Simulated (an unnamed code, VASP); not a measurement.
## One calculation of Be, two programs

The input INCAR:

```
SYSTEM = Be
PREC = Accurate ; ENCUT = 600
EDIFF = 1E-6 ; ISMEAR = -1
SIGMA = 0.1 ; LREAL = .False.
LASPH = .True. ; NELM = 100
ALGO = Normal ; ISIF = 3
LWAVE = .False. ; LCHARG = .False.
GGA = RE ; IBRION = 2
NSW = 80 ; EDIFFG = -0.01
```

File KPOINTS:

```
Automatic mesh
0
Gamma
  12 12 12
  0 0 0
```

POSCAR

```
Be
1.0
    0.0000000000      2.2207471934      2.2207471934
    2.2207471934      0.0000000000      2.2207471934
    2.2207471934      2.2207471934      0.0000000000
Be
2
Direct
    0.1250000000      0.1250000000      0.1250000000
    0.8750000000      0.8750000000      0.8750000000
```

Input for the unnamed code:

```yaml
crystal:
  lattice:
    - [0.0, 2.2207471934, 2.2207471934]
    - [2.2207471934, 0.0, 2.2207471934]
    - [2.2207471934, 2.2207471934, 0.0]
  atoms:
    - { symbol: Be, position: [0.125, 0.125, 0.125] }
    - { symbol: Be, position: [0.875, 0.875, 0.875] }
hamiltonian:
  xc: revpbe
  pseudopotentials:
    kind: paw
    paw:
      Be: "pseudopotentials/Be.paw"
basis:
  ecutwfc: 420
  fft_grid_basis: typed
kpoints:
  mp_grid: { grid: [12, 12, 12], shift: [0, 0, 0] }
magnetization:
  spin_polarized: false
scf:
  occupations: { method: fermi_dirac, width: 0.1 }
relax:
  max_steps: 60
  f_tol: 0.01
  cell: {}
```

Alike in both runs: task relaxation of cell and atoms; functional revPBE; k mesh 12 × 12 × 12; occupations fermi-dirac, width 0.1 eV; no spin polarisation.

|  | VASP | unnamed code |
| --- | --- | --- |
| version | VASP 6.6.1 | unnamed code |
| potentials or method | VASP PAW PBE potentials, release 64 (Be), cutoff 600 eV | plane waves (420 eV) with PAW, scalar-relativistic |
| valence electrons in the cell | 4 | 4 |

The unnamed code gave:

* relaxed volume (Å³/atom): 15.04
* relaxed cell length with the largest relative difference (Å): 3.491

Q: Which values does VASP return?

A: Relaxed volume (Å³/atom): 15.01; relaxed cell length with the largest relative difference (Å): 3.489.

VASP's potentials were made for PBE, not for revPBE.

Noted on VASP's run: the volume moved by over 15 %.
